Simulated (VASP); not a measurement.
# AlNi3 (R-3m) in VASP: notebook, part 2 of 2

VASP 6.6.1. The steps go on from the part before.

### 5 Single point, PBEsol (11.31 Å³/atom)

Input file INCAR:

```
ALGO = Fast
EDIFF = 1E-7
ENCUT = 520
GGA = PS
ISIF = 2
ISMEAR = 0
LASPH = True
LCHARG = False
LREAL = False
LWAVE = False
NBANDS = 24
NELM = 100
PREC = Accurate
SIGMA = 0.15
```

Input file KPOINTS:

```
k-points
0
Gamma
  14 14 14
```

Input file POSCAR:

```
AlNi3
1.0
    0.1389242359      2.8990083939      2.8990083939
    2.8990083939      0.1389242359      2.8990083939
    2.8990083939      2.8990083939      0.1389242359
Al Ni
1 3
Direct
    0.5000000000      0.5000000000      0.5000000000
    0.2500000000      0.2500000000      0.2500000000
    0.0000000000      0.0000000000      0.0000000000
    0.7500000000      0.7500000000      0.7500000000
```

Potentials or basis: VASP PAW PBE potentials, release 64 (Al, Ni).

Command:

```sh
cat potpaw_PBE.64/Al/POTCAR potpaw_PBE.64/Ni/POTCAR > POTCAR
mpirun -np 1 vasp_std > vasp.out
```

OUTCAR:

```text
EDIFF = 1E-7
   ENCUT = 520
   GGA = PS
   ISIF = 2
   ISMEAR = 0
   LASPH = True
   LREAL = False
   NELM = 100
   PREC = Accurate

 ion  position               nearest neighbor table
   1  0.500  0.500  0.500-   2 2.41   4 2.41   2 2.41   2 2.41   4 2.41   4 2.41   4 2.57   2 2.57
                             3 2.83   3 2.83   3 2.83   3 2.83   3 2.83   3 2.83
   2  0.250  0.250  0.250-   3 2.41   1 2.41   3 2.41   3 2.41   1 2.41   1 2.41   3 2.57   1 2.57
                             4 2.83   4 2.83   4 2.83   4 2.83   4 2.83   4 2.83
   3  0.000  0.000  0.000-   4 2.41   2 2.41   4 2.41   4 2.41   2 2.41   2 2.41   4 2.57   2 2.57
                             1 2.83   1 2.83   1 2.83   1 2.83   1 2.83   1 2.83
   4  0.750  0.750  0.750-   1 2.41   3 2.41   1 2.41   1 2.41   3 2.41   3 2.41   3 2.57   1 2.57
                             2 2.83   2 2.83   2 2.83   2 2.83   2 2.83   2 2.83

  LATTYP: Found a trigonal (rhomboedric) cell.
 ALAT       =     4.1021700695
 COS(alpha) =     0.5472928793

  Lattice vectors:

 A1 = (   0.1389242359,   2.8990083939,   2.8990083939)
 A2 = (   2.8990083939,   0.1389242359,   2.8990083939)
 A3 = (   2.8990083939,   2.8990083939,   0.1389242359)

Analysis of symmetry for initial positions (statically):
=====================================================================
 Subroutine PRICEL returns:
 Original cell was already a primitive cell.

 Routine SETGRP: Setting up the symmetry group for a
 trigonal (rhombohedral) supercell.

 Subroutine GETGRP returns: Found 12 space group operations
 (whereof 12 operations were pure point group operations)
 out of a pool of 12 trial point group operations.

The static configuration has the point symmetry D_3d.

Analysis of symmetry for dynamics (positions and initial velocities):
=====================================================================
 Subroutine PRICEL returns:
 Original cell was already a primitive cell.

 Routine SETGRP: Setting up the symmetry group for a
 trigonal (rhombohedral) supercell.

 Subroutine GETGRP returns: Found 12 space group operations
 (whereof 12 operations were pure point group operations)
 out of a pool of 12 trial point group operations.

The dynamic configuration has the point symmetry D_3d.

 Subroutine INISYM returns: Found 12 space group operations
 (whereof 12 operations are pure point group operations),
 and found     1 'primitive' translations

----------------------------------------------------------------------------------------

                                     Primitive cell

  volume of cell :      45.2280

  direct lattice vectors                    reciprocal lattice vectors
     0.138924236  2.899008394  2.899008394    -0.185392892  0.176914901  0.176914901
     2.899008394  0.138924236  2.899008394     0.176914901 -0.185392892  0.176914901
     2.899008394  2.899008394  0.138924236     0.176914901  0.176914901 -0.185392892

  length of vectors
     4.102170070  4.102170070  4.102170070     0.311397317  0.311397317  0.311397317

  position of ions in fractional coordinates (direct lattice)
     0.500000000  0.500000000  0.500000000
     0.250000000  0.250000000  0.250000000
     0.000000000  0.000000000  0.000000000
     0.750000000  0.750000000  0.750000000

  ion indices of the primitive-cell ions
   primitive index   ion index
                 1           1
                 2           2
[... 32 lines left out ...]
  0.071429  0.000000 -0.000000      6.000000
  0.142857  0.000000  0.000000      6.000000
  0.214286  0.000000 -0.000000      6.000000
  0.285714  0.000000  0.000000      6.000000
  0.357143 -0.000000 -0.000000      6.000000
[... 16 lines left out ...]
  0.214286  0.142857 -0.000000     12.000000
  0.285714  0.142857 -0.000000     12.000000
 [... further k-points ...]
   k-points           NKPTS =    288   k-points in BZ     NKDIM =    288   number of bands    NBANDS=     24
   number of dos      NEDOS =    301   number of ions     NIONS =      4
   total plane-waves  NPLWV =  32768
   dimension x,y,z NGX =    32 NGY =   32 NGZ =   32
   dimension x,y,z NGXF=    64 NGYF=   64 NGZF=   64
   ions per type =               1   3
   NGX,Y,Z   is equivalent  to a cutoff of  12.97, 12.97, 12.97 a.u.
   NGXF,Y,Z  is equivalent  to a cutoff of  25.94, 25.94, 25.94 a.u.
 SYSTEM =  unknown system
   PREC   = accura    normal or accurate (medium, high low for compatibility)
   ISTART =      0    job   : 0-new  1-cont  2-samecut
   ICHARG =      2    charge: 1-file 2-atom 10-const
   ISPIN  =      1    spin polarized calculation?
   LNONCOLLINEAR =      F non collinear calculations
   LSORBIT =      F    spin-orbit coupling
   LASPH  =      T    aspherical Exc in radial PAW
   ENCUT  =  520.0 eV  38.22 Ry    6.18 a.u.   7.63  7.63  7.63*2*pi/ulx,y,z
   NELM   =    100;   NELMIN=  2; NELMDL= -5     # of ELM steps
   EDIFF  = 0.1E-06   stopping-criterion for ELM
   LREAL  =      F    real-space projection
   EDIFFG = 0.1E-05   stopping-criterion for IOM
   NSW    =      0    number of steps for IOM
   IBRION =     -1    ionic relax: 0-MD 1-quasi-New 2-CG
   NFREE  =      0    steps in history (QN), initial steepest desc. (CG)
   ISIF   =      2    stress and relaxation
   ISYM   =      2    0-nonsym 1-usesym 2-fastsym
   POTIM  = 0.5000    time-step for ionic-motion
   TEBEG  =    0.0;   TEEND  =   0.0 temperature during run
   PSTRESS=    0.0 pullay stress
   NELECT =      33.0000    total number of electrons
   NUPDOWN=      -1.0000    fix difference up-down
   EMIN   =  10.00;   EMAX   =-10.00  energy-range for DOS
   EFERMI =   0.00;   METHOD = LEGACY
   ISMEAR =     0;   SIGMA  =   0.15  broadening in eV -4-tet -1-fermi 0-gaus
   EFERMI_NEDOS =   21; number of points for ismear=-14 and -15
   IALGO  =     68    algorithm
   IMIX   =      4    mixing-type and parameters
     AMIX     =   0.40;   BMIX     =  1.00
     AMIX_MAG =   1.60;   BMIX_MAG =  1.00
  volume/ion in A,a.u.               =      11.31        76.30
  Fermi-wavevector in a.u.,A,eV,Ry     =   1.473817  2.785111 29.553728  2.172138
  Thomas-Fermi vector in A             =   2.588664
   LORBIT       =      0    0 simple, 1 ext, 2 COOP (PROOUT), +10 PAW based schemes
   GGA     = PS    functional components
   LHFCALC =     F    Hartree Fock is set to
   AEXX    =    0.0000 exact exchange contribution
   IVDW    =     0    specifies the selected vdW correction
   LEPSILON=     F    determine dielectric tensor
   LRPA    =     F    only Hartree local field effects (RPA)
 non-spin polarized calculation
 RMM-DIIS sequential band-by-band and
 Gauss-broadening in eV      SIGMA  =   0.15
  energy-cutoff  :      520.00
  volume of cell :       45.23
 maximum number of plane-waves:      1237
   NGX = 15   NGY = 15   NGZ = 15

 number of electron      33.0000013 magnetization

 Free energy of the ion-electron system (eV)
  ---------------------------------------------------
  ext. energy  EPLUGINS =         0.00000000
  ---------------------------------------------------
  free energy    TOTEN  =       -23.93570574 eV

  energy without entropy =      -23.90389249  energy(sigma->0) =      -23.91979911

 E-fermi :   9.4220     XC(G=0): -12.8102

 val. band max:        9.4214485109   @ k =  -0.2857   0.2143   0.1429
 cond. band min:       9.4365819478   @ k =  -0.2857  -0.3571   0.1429
 fundamental gap:      0.0151334369
 Fermi energy:         9.4220346189

 k-point     1 :       0.0000    0.0000    0.0000
  band No.  band energies     occupation
      1      -0.5874      2.00000
      2       5.9471      2.00000
      3       5.9583      2.00000
      4       5.9583      2.00000
      5       6.1191      2.00000
      6       6.1191      2.00000
[... 637 lines left out ...]
     23      17.0856      0.00000
     24      18.7393      0.00000

 [... further k-points ...]

------------------------ aborting loop because EDIFF is reached ----------------------------------------

  FORCE on cell =-STRESS in cart. coord.  units (eV):
  Direction    XX          YY          ZZ          XY          YZ          ZX
  --------------------------------------------------------------------------------------
  -------------------------------------------------------------------------------------
  Total       -1.3105607     -1.3105607     -1.3105607     -1.6273859     -1.6273859     -1.6273859
  in kB      -46.4259016    -46.4259016    -46.4259016    -57.6492625    -57.6492625    -57.6492625
  external PRESSURE =     -46.4259016 kB  Pullay stress =       0.0000000 kB

 VOLUME and BASIS-vectors are now :
 -----------------------------------------------------------------------------
  energy-cutoff  :      520.00
  volume of cell :       45.23
      direct lattice vectors                 reciprocal lattice vectors
     0.138924236  2.899008394  2.899008394    -0.185392892  0.176914901  0.176914901
     2.899008394  0.138924236  2.899008394     0.176914901 -0.185392892  0.176914901
     2.899008394  2.899008394  0.138924236     0.176914901  0.176914901 -0.185392892

 POSITION                                       TOTAL-FORCE (eV/Angst)
 -----------------------------------------------------------------------------------
      2.96847      2.96847      2.96847         0.000000      0.000000     -0.000000
      1.48424      1.48424      1.48424        -0.034613     -0.034613     -0.034613
      0.00000      0.00000      0.00000         0.000000      0.000000     -0.000000
      4.45271      4.45271      4.45271         0.034613      0.034613      0.034613
 -----------------------------------------------------------------------------------
    total drift:                                0.000000     -0.000000      0.000000

  FREE ENERGIE OF THE ION-ELECTRON SYSTEM (eV)
  ---------------------------------------------------
  free  energy   TOTEN  =       -23.9357057434 eV

  energy  without entropy=      -23.9038924860  energy(sigma->0) =      -23.91979911
```

It took 15 min on 1 thread of Oxide Virtual Turin-like, shared host; peak memory 0.35 GiB.

What came out:

```
Free energy            : -23.9357 eV
Pressure               : -4.6 GPa
Largest force          : 0.060 eV/Å
Band gap on the k mesh : zero (an odd number of electrons rules out a gap without spin polarisation)
```

Forces in eV/Å, atoms in the order of the input:
```
Al   0.000  0.000  0.000
Ni  -0.035 -0.035 -0.035
Ni   0.000  0.000  0.000
Ni   0.035  0.035  0.035
```

Levels at points of the mesh, in eV from the Fermi level:
| k point | band 13 | band 14 | band 15 | band 16 | band 17 | band 18 | band 19 | band 20 |
| --- | --- | --- | --- | --- | --- | --- | --- | --- |
| (0.00, 0.00, 0.00) | -0.55 | -0.55 | -0.46 | -0.46 | 4.49 | 5.22 | 5.71 | 5.71 |
| (0.50, 0.00, 0.00) | -0.74 | -0.57 | -0.48 | -0.42 | -0.14 | 3.92 | 4.24 | 4.39 |
| (0.50, 0.50, 0.00) | -0.80 | -0.72 | -0.58 | -0.44 | -0.31 | -0.29 | -0.05 | 3.87 |
| (0.50, 0.50, 0.50) | -0.54 | -0.54 | -0.46 | -0.46 | -0.15 | 4.69 | 4.69 | 5.06 |

Caveat: the cell stands under tension; the PAW data sets were made with another functional, which shifts forces and pressure a little. Spin polarisation is off, so any magnetic state and its effect on volume and gap are missing.

### 6 The runs side by side

```csv
cell,further INCAR settings,gap on the mesh (eV),pressure (GPa),largest force (eV/Å)
"a = 3.908 Å, angles 63.2°, 4 atoms",ALGO = Fast; EDIFF = 1e-06; NBANDS = 24,none,-4.5,0.09
"a = 4.217 Å, angles 53.7°, 4 atoms",ALGO = Fast; EDIFF = 1e-07; NBANDS = 24,none,-1.9,0.08
"a = 3.828 Å, angles 66.5°, 4 atoms",ALGO = Fast; EDIFF = 1e-06; NBANDS = 24,none,-0.3,0.21
"a = 4.102 Å, angles 56.8°, 4 atoms",ALGO = Fast; EDIFF = 1e-07; NBANDS = 24,none,-4.6,0.06
```

Alike in all rows: task single point; level PBEsol; potentials or basis VASP PAW PBE potentials, release 64 (Al, Ni); no spin polarisation; k mesh 14 × 14 × 14; cutoff (eV) 520; smearing gaussian 0.15 eV.

Caveats: the PAW data sets were made with another functional, which shifts forces and pressure a little; the cell stands under tension (at least some runs).

Absolute energies hang on the potentials; compare differences alone.
